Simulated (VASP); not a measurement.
The system is AlFe.

```
Al Fe
1.0
     2.93382    0.00000    0.00000
     0.00000    2.93382    0.00000
     0.00000    0.00000    2.93382
Al Fe
1 1
Direct
  0.00000 0.00000 0.00000
  0.50000 0.50000 0.50000
```

```yaml
Program: VASP 6.6.1
Task: relaxation of cell and atoms
Functional: PBEsol
Potentials_or_basis: VASP PAW PBE potentials, release 64 (Al, Fe_sv)
Cutoff: 690 eV
k_mesh: 6 × 6 × 6, shifted
Occupations: fermi-dirac, width 0.1 eV
Spin: no spin polarisation
Hubbard_terms: Fe d U = 6.0 eV
```

At the start: pressure -11.2 GPa; volume 12.63 Å³/atom.

**Question.** Where does the relaxation end?

**Answer.** Over 3 steps the energy falls by 34.0 meV/atom and the volume is 11.71 Å³/atom (-7.3 %); space group Pm-3m (No. 221, to 0.1 Å) before and after.

The path:
```
step  energy change (eV)  largest force (eV/Å)  pressure (GPa)  volume (Å³)
   1              0.0000                0.0000          -11.17        25.25
   2             -0.0305                0.0000           10.17        22.17
   3             -0.0681                0.0000           -0.06        23.42
```

Final structure:
```xyz
2
Lattice="2.8610 0.0000 0.0000 0.0000 2.8610 0.0000 0.0000 0.0000 2.8610" Properties=species:S:1:pos:R:3 pbc="T T T"
Al    0.0000    0.0000    0.0000
Fe    1.4305    1.4305    1.4305
```

Caveat: the PAW data sets were made with another functional, which shifts forces and pressure a little; the run has no spin polarisation; U without spin polarisation on a metal has little footing; the U is typed as a test and isn't derived for this compound.

Cost: the PBEsol+U cell relaxation behind this (2 atoms in its input) took 18 s on one MPI rank of AMD EPYC 7R13 (Zen 3). The command was `mpirun -np 1 vasp_std > vasp.out`. The host was shared with other jobs.
